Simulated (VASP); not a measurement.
A run of VASP 6.6.1 is set up as follows.

Contents of INCAR:

```
SYSTEM = Te
PREC = Accurate
ENCUT = 500
EDIFF = 1E-6
ISMEAR = -1
SIGMA = 0.03
LREAL = .FALSE.
LASPH = .TRUE.
NELM = 120
ALGO = Normal
ISIF = 2
LWAVE = .FALSE.
LCHARG = .FALSE.
GGA = PE
NBANDS = 9
GGA_COMPAT = .FALSE.
```

File KPOINTS:

```
regular mesh
0
G
  11 11 11
  0 0 0
```

Contents of POSCAR:

```
Te
1.0
    3.2000451679      0.0000000000      0.0000000000
    0.0000000000      3.2000451679      0.0000000000
    0.0000000000      0.0000000000      3.2000451679
Te
1
Direct
    0.0000000000      0.0000000000      0.0000000000
```

Potentials or basis: VASP PAW PBE potentials, release 64 (Te).

Command:

```console
$ cat potpaw_PBE.64/Te/POTCAR > POTCAR
$ mpirun -np 1 vasp_std > vasp.out
```

Problem. What does it give for the pressure?

Solution. 0.0 GPa.

Problem. What does it give for the band gap on the k mesh?

Solution. Zero (bands 3 and 4 overlap by 5.37 eV).

Caveat: spin-orbit coupling is left out, which moves the levels of the heavy elements.

Timing: the PBE single point behind this took 14 s (wall time) on one MPI rank of Intel Xeon 8259CL. The host was shared with other jobs.
